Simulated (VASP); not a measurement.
# WS2 in VASP: a series of runs

WS2 is run at these levels: HSE06; tasks: single point.

Everything below comes from runs of VASP 6.6.1. Logs are shortened: lines on timing, memory, paths and dates and some standing lists are left out, and cuts for length are marked.

### 1 The cell of the first run

The cell holds a slab with vacuum, 3 atoms: a = 3.117 Å, b = 3.117 Å, c = 30.833 Å, α = 90.00°, β = 90.00°, γ = 120.00°.

### 2 Single point, HSE06 (strain -2.0%)

POSCAR

```
WS2
1.0
    3.1167048096      0.0000000000      0.0000000000
   -1.5583524048      2.6991455412      0.0000000000
    0.0000000000      0.0000000000     30.8325707176
W S
1 2
Direct
    0.3333333333      0.6666666667      0.2918991116
    0.6666666667      0.3333333333      0.3431909573
    0.6666666667      0.3333333333      0.2406072659
```

INCAR.step1

```
PREC = Accurate
ENCUT = 520
EDIFF = 1E-5
ISMEAR = 0
SIGMA = 0.01
LREAL = F
LASPH = T
NELM = 80
ALGO = Normal
ISIF = 2
LWAVE = T
LCHARG = F
LDIPOL = T
IDIPOL = 3
DIPOL = 0.5 0.5 0.292
NBANDS = 20
GGA = PE
```

INCAR.step2

```
PREC = Accurate
ENCUT = 520
EDIFF = 1E-7
ISMEAR = 0
SIGMA = 0.01
LREAL = F
LASPH = T
NELM = 80
ALGO = Normal
ISIF = 2
LWAVE = F
LCHARG = F
LDIPOL = T
IDIPOL = 3
DIPOL = 0.5 0.5 0.292
GGA = PE
LHFCALC = T
HFSCREEN = 0.2079
PRECFOCK = Normal
NBANDS = 20
ISTART = 1
```

KPOINTS

```
Automatic mesh
0
Gamma
  6 6 1
```

Potentials or basis: VASP PAW PBE potentials, release 64 (W_sv, S).

The run is started by

```console
$ cat potpaw_PBE.64/W_sv/POTCAR potpaw_PBE.64/S/POTCAR > POTCAR
$ cp INCAR.step1 INCAR
$ mpirun -np 1 vasp_std > vasp.out
$ cp INCAR.step2 INCAR
$ mpirun -np 1 vasp_std > vasp.out
```

OUTCAR:

```text
PREC = Accurate
   ENCUT = 520
   EDIFF = 1E-7
   ISMEAR = 0
   LREAL = F
   LASPH = T
   NELM = 80
   ISIF = 2
   GGA = PE
   LHFCALC = T
   HFSCREEN = 0.2079
   PRECFOCK = Normal
   ISTART = 1

 ion  position               nearest neighbor table
   1  0.333  0.667  0.292-   2 2.40   3 2.40   2 2.40   3 2.40   2 2.40   3 2.40
   2  0.667  0.333  0.343-   1 2.40   1 2.40   1 2.40
   3  0.667  0.333  0.241-   1 2.40   1 2.40   1 2.40

  LATTYP: Found a hexagonal cell.
 ALAT       =     3.1167048096
 C/A-ratio  =     9.8926823685

  Lattice vectors:

 A1 = (   3.1167048096,   0.0000000000,   0.0000000000)
 A2 = (  -1.5583524048,   2.6991455412,   0.0000000000)
 A3 = (   0.0000000000,   0.0000000000,  30.8325707176)

Analysis of symmetry for initial positions (statically):
=====================================================================
 Subroutine PRICEL returns:
 Original cell was already a primitive cell.

 Routine SETGRP: Setting up the symmetry group for a
 hexagonal supercell.

 Subroutine GETGRP returns: Found 12 space group operations
 (whereof  6 operations were pure point group operations)
 out of a pool of 24 trial point group operations.

The static configuration has the point symmetry C_3v.
 The point group associated with its full space group is D_3h.

Analysis of symmetry for dynamics (positions and initial velocities):
=====================================================================
 Subroutine PRICEL returns:
 Original cell was already a primitive cell.

 Routine SETGRP: Setting up the symmetry group for a
 hexagonal supercell.

 Subroutine GETGRP returns: Found 12 space group operations
 (whereof  6 operations were pure point group operations)
 out of a pool of 24 trial point group operations.

The dynamic configuration has the point symmetry C_3v.
 The point group associated with its full space group is D_3h.

 Subroutine INISYM returns: Found 12 space group operations
 (whereof  6 operations are pure point group operations),
 and found     1 'primitive' translations

----------------------------------------------------------------------------------------

                                     Primitive cell

  volume of cell :     259.3771

  direct lattice vectors                    reciprocal lattice vectors
[... 80 lines left out ...]
   TEBEG  =    0.0;   TEEND  =   0.0 temperature during run
   PSTRESS=    0.0 pullay stress
   NELECT =      26.0000    total number of electrons
   NUPDOWN=      -1.0000    fix difference up-down
   EMIN   =  10.00;   EMAX   =-10.00  energy-range for DOS
   EFERMI =   0.00;   METHOD = LEGACY
   ISMEAR =     0;   SIGMA  =   0.01  broadening in eV -4-tet -1-fermi 0-gaus
   EFERMI_NEDOS =   21; number of points for ismear=-14 and -15
   IALGO  =     38    algorithm
   IMIX   =      1    mixing-type and parameters
     AMIX     =   0.40;   BMIX     =  1.00
     AMIX_MAG =   1.60;   BMIX_MAG =  1.00
  volume/ion in A,a.u.               =      86.46       583.45
  Fermi-wavevector in a.u.,A,eV,Ry     =   0.760482  1.437102  7.868688  0.578332
  Thomas-Fermi vector in A             =   1.859509
   LORBIT       =      0    0 simple, 1 ext, 2 COOP (PROOUT), +10 PAW based schemes
   GGA     = PE    functional components
   LHFCALC =     T    Hartree Fock is set to
   PRECFOCK=normal    Normal, Fast or Accurate (Low or Medium for compatibility)
   ENCUT4O =  -1.0   cutoff for four orbital integrals eV
   NKREDX  =     1    reduce k-point grid by
   NKREDY  =     1    reduce k-point grid by
   NKREDZ  =     1    reduce k-point grid by
   AEXX    =    0.2500 exact exchange contribution
   HFSCREEN=    0.2079 screening length (either q_TF or 0.3 A-1)
   HFSCREENC=   0.2079 screening length for correlation (either q_TF or 0.3 A-1)
   ENCUTFOCK=  -1.0 apply spherical cutoff to Coloumb kernel
   IVDW    =     0    specifies the selected vdW correction
   LEPSILON=     F    determine dielectric tensor
   LRPA    =     F    only Hartree local field effects (RPA)
 non-spin polarized calculation
 Gauss-broadening in eV      SIGMA  =   0.01
  energy-cutoff  :      520.00
  volume of cell :      259.38
 maximum number of plane-waves:      7024
 NGX is ok and might be reduce to    24
  NGX = 18; NGY = 18; NGZ =180

 number of electron      25.9999999 magnetization

 dipolmoment           0.000000      0.000000     -0.000000 electrons x Angstroem

 Free energy of the ion-electron system (eV)
  ---------------------------------------------------
  ext. energy  EPLUGINS =         0.00000000
  ---------------------------------------------------
  free energy    TOTEN  =       -28.10109681 eV

  energy without entropy =      -28.10109681  energy(sigma->0) =      -28.10109681

 E-fermi :  -3.2779     XC(G=0):  -2.1095

 val. band max:       -3.4563884379   @ k =   0.3333   0.3333   0.0000
 cond. band min:      -0.9111780714   @ k =   0.1667   0.1667   0.0000
 fundamental gap:      2.5452103665
 Fermi energy:        -3.2779440836

 k-point     1 :       0.0000    0.0000    0.0000
  band No.  band energies     occupation
      1     -81.4042      2.00000
      2     -44.2432      2.00000
      3     -43.9689      2.00000
      4     -43.9689      2.00000
      5     -20.1149      2.00000
      6     -18.3128      2.00000
[... 150 lines left out ...]
     19       4.7014      0.00000
     20       6.7827      0.00000

------------------------ aborting loop because EDIFF is reached ----------------------------------------

 vacuum level on the upper side and lower side of the slab       (xc-potential included)         0.000         0.000

  FORCE on cell =-STRESS in cart. coord.  units (eV):
  Direction    XX          YY          ZZ          XY          YZ          ZX
  --------------------------------------------------------------------------------------
  -------------------------------------------------------------------------------------
  Total        1.0667405      1.0667405     -0.8547100      0.0000000      0.0000000      0.0000000
  in kB        6.5892755      6.5892755     -5.2795592      0.0000000      0.0000000      0.0000000
  external PRESSURE =       2.6329973 kB  Pullay stress =       0.0000000 kB

 VOLUME and BASIS-vectors are now :
 -----------------------------------------------------------------------------
  energy-cutoff  :      520.00
  volume of cell :      259.38
      direct lattice vectors                 reciprocal lattice vectors
     3.116704810  0.000000000  0.000000000     0.320851688  0.185243809  0.000000000
    -1.558352405  2.699145541  0.000000000     0.000000000  0.370487617  0.000000000
     0.000000000  0.000000000 30.832570718     0.000000000  0.000000000  0.032433235

 POSITION                                       TOTAL-FORCE (eV/Angst)
 -----------------------------------------------------------------------------------
     -0.00000      1.79943      9.00000        -0.000000      0.000000     -0.000000
      1.55835      0.89972     10.58146        -0.000000      0.000000     -0.259959
      1.55835      0.89972      7.41854         0.000000      0.000000      0.259959
 -----------------------------------------------------------------------------------
    total drift:                               -0.000000      0.000000      0.000009

  FREE ENERGIE OF THE ION-ELECTRON SYSTEM (eV)
  ---------------------------------------------------
  free  energy   TOTEN  =       -28.1010968073 eV

  energy  without entropy=      -28.1010968073  energy(sigma->0) =      -28.10109681

 vacuum level on the upper side and lower side of the slab         2.554         2.554
```

OSZICAR.step1:

```text
N       E                     dE             d eps       ncg     rms          rms(c)
[... 11 lines left out ...]
DAV:  12    -0.236152848119E+02    0.43904E-04   -0.67208E-05   380   0.440E-02    0.369E-02
DAV:  13    -0.236151843987E+02    0.10041E-03   -0.14122E-04   364   0.468E-02    0.329E-02
DAV:  14    -0.236152724582E+02   -0.88060E-04   -0.53650E-05   332   0.296E-02    0.218E-02
DAV:  15    -0.236154921074E+02   -0.21965E-03   -0.42588E-05   324   0.303E-02    0.203E-02
DAV:  16    -0.236155780906E+02   -0.85983E-04   -0.10170E-05   304   0.151E-02    0.112E-02
DAV:  17    -0.236156263579E+02   -0.48267E-04   -0.26726E-06   260   0.872E-03    0.612E-03
DAV:  18    -0.236156491993E+02   -0.22841E-04   -0.15315E-06   260   0.490E-03    0.931E-03
DAV:  19    -0.236156540773E+02   -0.48780E-05   -0.26639E-07   208   0.285E-03
   1 F= -.23615654E+02 E0= -.23615654E+02  d E =-.575081-121
```

Run time: 1.6 h. Hardware: 1 thread of Intel Xeon 8259CL, shared host; peak memory 0.53 GiB.

What came out:

| Item | Value |
| --- | --- |
| Free energy | -28.1011 eV |
| Largest force | 0.260 eV/Å |
| Band gap on the k mesh | 2.55 eV (least direct gap 2.63 eV) |

Forces in eV/Å, atoms in the order of the input:
```
W    0.000  0.000  0.000
S    0.000  0.000 -0.260
S    0.000  0.000  0.260
```

Caveat: the cell differs from its parent crystal (strain -2.0%); the PAW data sets were made with another functional, which shifts forces and pressure a little; spin-orbit coupling is left out, which moves the levels of the heavy elements.

(Part 1 of 3 ends here.)
